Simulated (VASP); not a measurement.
# AlCu (WC type) (P-6m2) in VASP: further runs

The runs below take AlCu (WC type) through single point, with PBE.

Program: VASP 6.6.1. These are calculated values, not measurements. Logs are shortened: lines on timing, memory, paths and dates and some standing lists are left out, and cuts for length are marked.

**1. The cell of the first run**

Symmetry: P-6m2, No. 187, hexagonal system. The conventional cell has a = 2.470 Å, b = 2.470 Å, c = 3.741 Å, α = 90.00°, β = 90.00°, γ = 120.00°. Within 3.1 Å of Cu (site symmetry -6m2) lie 6 Al at 2.35 Å and 6 Cu at 2.47 Å. Within 3.1 Å of Al (site symmetry -6m2) lie 6 Cu at 2.35 Å and 6 Al at 2.47 Å.

**2. Single point, PBE**

Contents of INCAR:

```
SYSTEM = AlCu
ALGO = Normal
EDIFF = 1E-6
ENCUT = 600
GGA = PE
GGA_COMPAT = .FALSE.
ISIF = 2
ISMEAR = -1
LASPH = .TRUE.
LCHARG = .TRUE.
LELF = .TRUE.
LREAL = .FALSE.
LVHAR = .TRUE.
LWAVE = .FALSE.
NBANDS = 14
NELM = 120
PREC = Accurate
SIGMA = 0.05
```

Contents of KPOINTS:

```
k-points
0
G
  15 15 13
  0 0 0
```

Contents of POSCAR:

```
AlCu
1.0
    2.4703470928      0.0000000000      0.0000000000
   -1.2351735464      2.1393833385      0.0000000000
    0.0000000000      0.0000000000      3.7410526362
Cu Al
1 1
Direct
    0.0000000000      0.0000000000      0.0000000000
    0.3333333333      0.6666666667      0.5000000000
```

Potentials or basis: VASP PAW PBE potentials, release 64 (Cu, Al).

Command:

```
$ cat potpaw_PBE.64/Cu/POTCAR potpaw_PBE.64/Al/POTCAR > POTCAR
$ mpirun -np 1 vasp_std > vasp.out
```

OUTCAR:

```text
SYSTEM = AlCu
   EDIFF = 1E-6
   ENCUT = 600
   GGA = PE
   ISIF = 2
   ISMEAR = -1
   LASPH = .TRUE.
   LREAL = .FALSE.
   NELM = 120
   PREC = Accurate

 ion  position               nearest neighbor table
   1  0.000  0.000  0.000-   2 2.35   2 2.35   2 2.35   2 2.35   2 2.35   2 2.35
   2  0.333  0.667  0.500-   1 2.35   1 2.35   1 2.35   1 2.35   1 2.35   1 2.35

  LATTYP: Found a hexagonal cell.
 ALAT       =     2.4703470928
 C/A-ratio  =     1.5143834027

  Lattice vectors:

 A1 = (   2.4703470928,   0.0000000000,   0.0000000000)
 A2 = (  -1.2351735464,   2.1393833385,   0.0000000000)
 A3 = (   0.0000000000,   0.0000000000,   3.7410526362)

Analysis of symmetry for initial positions (statically):
=====================================================================
 Subroutine PRICEL returns:
 Original cell was already a primitive cell.

 Routine SETGRP: Setting up the symmetry group for a
 hexagonal supercell.

 Subroutine GETGRP returns: Found 12 space group operations
 (whereof 12 operations were pure point group operations)
 out of a pool of 24 trial point group operations.

The static configuration has the point symmetry D_3h.

Analysis of symmetry for dynamics (positions and initial velocities):
=====================================================================
 Subroutine PRICEL returns:
 Original cell was already a primitive cell.

 Routine SETGRP: Setting up the symmetry group for a
 hexagonal supercell.

 Subroutine GETGRP returns: Found 12 space group operations
 (whereof 12 operations were pure point group operations)
 out of a pool of 24 trial point group operations.

The dynamic configuration has the point symmetry D_3h.

 Subroutine INISYM returns: Found 12 space group operations
 (whereof 12 operations are pure point group operations),
 and found     1 'primitive' translations

----------------------------------------------------------------------------------------

                                     Primitive cell

  volume of cell :      19.7715

  direct lattice vectors                    reciprocal lattice vectors
     2.470347093  0.000000000  0.000000000     0.404801416  0.233712206  0.000000000
    -1.235173546  2.139383339  0.000000000     0.000000000  0.467424412  0.000000000
     0.000000000  0.000000000  3.741052636     0.000000000  0.000000000  0.267304445

  length of vectors
     2.470347093  2.470347093  3.741052636     0.467424412  0.467424412  0.267304445

  position of ions in fractional coordinates (direct lattice)
     0.000000000  0.000000000  0.000000000
     0.333333333  0.666666667  0.500000000

  ion indices of the primitive-cell ions
   primitive index   ion index
                 1           1
                 2           2

----------------------------------------------------------------------------------------

 KPOINTS: k-points

Automatic generation of k-mesh.
 Grid dimensions read from file:
 generate k-points for:   15   15   13

 Generating k-lattice:

  Cartesian coordinates                     Fractional coordinates (reciprocal lattice)
     0.026986761  0.015580814  0.000000000     0.066666667  0.000000000  0.000000000
     0.000000000  0.031161627  0.000000000     0.000000000  0.066666667  0.000000000
     0.000000000  0.000000000  0.020561880     0.000000000  0.000000000  0.076923077

  Length of vectors
     0.031161627  0.031161627  0.020561880

  Shift w.r.t. Gamma in fractional coordinates (k-lattice)
     0.000000000  0.000000000  0.000000000

 Subroutine IBZKPT returns following result:
 ===========================================

 Found    189 irreducible k-points:

 Following reciprocal coordinates:
            Coordinates               Weight
  0.000000  0.000000  0.000000      1.000000
  0.066667  0.000000  0.000000      6.000000
  0.133333  0.000000  0.000000      6.000000
  0.200000 -0.000000  0.000000      6.000000
  0.266667  0.000000  0.000000      6.000000
  0.333333 -0.000000  0.000000      6.000000
[... 16 lines left out ...]
  0.333333  0.200000  0.000000     12.000000
  0.400000  0.200000  0.000000      6.000000
 [... further k-points ...]
   k-points           NKPTS =    189   k-points in BZ     NKDIM =    189   number of bands    NBANDS=     14
   number of dos      NEDOS =    301   number of ions     NIONS =      2
   total plane-waves  NPLWV =  12000
   dimension x,y,z NGX =    20 NGY =   20 NGZ =   30
   dimension x,y,z NGXF=    40 NGYF=   40 NGZF=   60
   ions per type =               1   1
   NGX,Y,Z   is equivalent  to a cutoff of  13.46, 13.46, 13.33 a.u.
   NGXF,Y,Z  is equivalent  to a cutoff of  26.92, 26.92, 26.66 a.u.
 SYSTEM =  AlCu
   PREC   = accura    normal or accurate (medium, high low for compatibility)
   ISTART =      0    job   : 0-new  1-cont  2-samecut
   ICHARG =      2    charge: 1-file 2-atom 10-const
   ISPIN  =      1    spin polarized calculation?
   LNONCOLLINEAR =      F non collinear calculations
   LSORBIT =      F    spin-orbit coupling
   LASPH  =      T    aspherical Exc in radial PAW
   ENCUT  =  600.0 eV  44.10 Ry    6.64 a.u.   4.93  4.93  7.47*2*pi/ulx,y,z
   NELM   =    120;   NELMIN=  2; NELMDL= -5     # of ELM steps
   EDIFF  = 0.1E-05   stopping-criterion for ELM
   LREAL  =      F    real-space projection
   EDIFFG = 0.1E-04   stopping-criterion for IOM
   NSW    =      0    number of steps for IOM
   IBRION =     -1    ionic relax: 0-MD 1-quasi-New 2-CG
   NFREE  =      0    steps in history (QN), initial steepest desc. (CG)
   ISIF   =      2    stress and relaxation
   ISYM   =      2    0-nonsym 1-usesym 2-fastsym
   POTIM  = 0.5000    time-step for ionic-motion
   TEBEG  =    0.0;   TEEND  =   0.0 temperature during run
   PSTRESS=    0.0 pullay stress
   NELECT =      14.0000    total number of electrons
   NUPDOWN=      -1.0000    fix difference up-down
   EMIN   =  10.00;   EMAX   =-10.00  energy-range for DOS
   EFERMI =   0.00;   METHOD = LEGACY
   ISMEAR =    -1;   SIGMA  =   0.05  broadening in eV -4-tet -1-fermi 0-gaus
   EFERMI_NEDOS =   21; number of points for ismear=-14 and -15
   IALGO  =     38    algorithm
   IMIX   =      4    mixing-type and parameters
     AMIX     =   0.40;   BMIX     =  1.00
     AMIX_MAG =   1.60;   BMIX_MAG =  1.00
  volume/ion in A,a.u.               =       9.89        66.71
  Fermi-wavevector in a.u.,A,eV,Ry     =   1.459164  2.757420 28.968966  2.129159
  Thomas-Fermi vector in A             =   2.575763
   LORBIT       =      0    0 simple, 1 ext, 2 COOP (PROOUT), +10 PAW based schemes
   GGA     = PE    functional components
   LHFCALC =     F    Hartree Fock is set to
   AEXX    =    0.0000 exact exchange contribution
   IVDW    =     0    specifies the selected vdW correction
   LEPSILON=     F    determine dielectric tensor
   LRPA    =     F    only Hartree local field effects (RPA)
 non-spin polarized calculation
  energy-cutoff  :      600.00
  volume of cell :       19.77
 maximum number of plane-waves:       683
 NGX is ok and might be reduce to    20
   NGX =  9   NGY =  9   NGZ = 15

 number of electron      14.0000004 magnetization

 Free energy of the ion-electron system (eV)
  ---------------------------------------------------
  ext. energy  EPLUGINS =         0.00000000
  ---------------------------------------------------
  free energy    TOTEN  =        -6.37582826 eV

  energy without entropy =       -6.37374412  energy(sigma->0) =       -6.37478619

 E-fermi :  13.2920     XC(G=0): -13.0120

 val. band max:       13.2385124618   @ k =   0.4000   0.1333   0.4615
 cond. band min:      13.3269579456   @ k =   0.3333   0.2667   0.4615
 fundamental gap:      0.0884454838
 Fermi energy:        13.2920159813

 k-point     1 :       0.0000    0.0000    0.0000
  band No.  band energies     occupation
      1      -0.8294      2.00000
      2       6.0278      2.00000
      3       8.0772      2.00000
      4       8.0772      2.00000
      5       8.7615      2.00000
      6       8.7615      2.00000
      7       8.8492      2.00000
      8      13.4874      0.03942
      9      27.4647      0.00000
     10      27.4647      0.00000
     11      31.1310      0.00000
     12      31.2082      0.00000
     13      31.2082      0.00000
     14      33.6876      0.00000

 k-point     2 :       0.0667    0.0000    0.0000
  band No.  band energies     occupation
      1      -0.6833      2.00000
      2       6.1098      2.00000
      3       8.0281      2.00000
      4       8.1357      2.00000
      5       8.2090      2.00000
      6       8.7462      2.00000
      7       9.5153      2.00000
      8      13.5503      0.01135
      9      25.7569      0.00000
     10      26.9082      0.00000
     11      29.7437      0.00000
     12      31.9395      0.00000
     13      33.1526      0.00000
     14      33.9992      0.00000

 k-point     3 :       0.1333    0.0000    0.0000
  band No.  band energies     occupation
      1      -0.2488      2.00000
      2       6.3348      2.00000
      3       7.7214      2.00000
      4       7.8990      2.00000
      5       8.3041      2.00000
      6       8.7033      2.00000
      7      10.3430      2.00000
      8      13.7424      0.00024
      9      22.8872      0.00000
     10      25.8454      0.00000
     11      28.4210      0.00000
     12      31.4511      0.00000
     13      33.4929      0.00000
     14      34.3013      0.00000
[... 324 lines left out ...]
 k-point    23 :       0.3333    0.2000    0.0000
  band No.  band energies     occupation
      1       5.2553      2.00000
      2       6.8911      2.00000
      3       6.9345      2.00000
      4       7.4489      2.00000
      5       7.9467      2.00000
      6      10.0186      2.00000
      7      12.2410      2.00000
      8      15.3466      0.00000
      9      16.5606      0.00000
     10      19.6038      0.00000
     11      21.4509      0.00000
     12      24.2775      0.00000
     13      24.8514      0.00000
     14      28.2810      0.00000

 k-point    24 :       0.4000    0.2000    0.0000
  band No.  band energies     occupation
      1       5.8871      2.00000
      2       6.8991      2.00000
      3       6.9778      2.00000
      4       7.2241      2.00000
      5       7.8924      2.00000
      6      10.2277      2.00000
      7      11.4849      2.00000
      8      15.3030      0.00000
      9      17.3470      0.00000
     10      20.2108      0.00000
     11      20.4571      0.00000
     12      23.2759      0.00000
     13      24.7226      0.00000
     14      28.1264      0.00000

 [... further k-points ...]
[... 5 lines left out ...]
  --------------------------------------------------------------------------------------
  -------------------------------------------------------------------------------------
  Total        9.3434268      9.3434268      9.3734596      0.0000000      0.0000000     -0.0000000
  in kB      757.1403000    757.1403000    759.5739976      0.0000000      0.0000000     -0.0000000
  external PRESSURE =     757.9515325 kB  Pullay stress =       0.0000000 kB

 VOLUME and BASIS-vectors are now :
 -----------------------------------------------------------------------------
  energy-cutoff  :      600.00
  volume of cell :       19.77
      direct lattice vectors                 reciprocal lattice vectors
     2.470347093  0.000000000  0.000000000     0.404801416  0.233712206  0.000000000
    -1.235173546  2.139383339  0.000000000     0.000000000  0.467424412  0.000000000
     0.000000000  0.000000000  3.741052636     0.000000000  0.000000000  0.267304445

 POSITION                                       TOTAL-FORCE (eV/Angst)
 -----------------------------------------------------------------------------------
      0.00000      0.00000      0.00000         0.000000     -0.000000      0.000000
     -0.00000      1.42626      1.87053        -0.000000      0.000000      0.000000
 -----------------------------------------------------------------------------------
    total drift:                                0.000000     -0.000000      0.000000

  FREE ENERGIE OF THE ION-ELECTRON SYSTEM (eV)
  ---------------------------------------------------
  free  energy   TOTEN  =        -6.3758282567 eV

  energy  without entropy=       -6.3737441177  energy(sigma->0) =       -6.37478619
```

Wall time 51 s (1 thread of Intel Xeon (Emerald Rapids), shared host); peak memory 0.19 GiB.

What came out:

- Free energy: -6.3758 eV
- Pressure: 75.8 GPa
- Band gap on the k mesh: zero (bands 7 and 8 overlap by 1.16 eV)

Stress tensor (GPa, compression positive):
```
75.71  0.00  0.00
 0.00 75.71  0.00
 0.00  0.00 75.96
```

Levels at points of the mesh, in eV from the Fermi level:
```
           k point  band 3  band 4  band 5  band 6  band 7  band 8  band 9  band 10  band 11  band 12
(0.00, 0.00, 0.00)   -5.21   -5.21   -4.53   -4.53   -4.44    0.20   14.17    14.17    17.84    17.92
```

Caveat: the cell stands under pressure.

[end of part 1 of 2]

The gap in the log of VASP goes by the Fermi energy; the results here count the filled bands.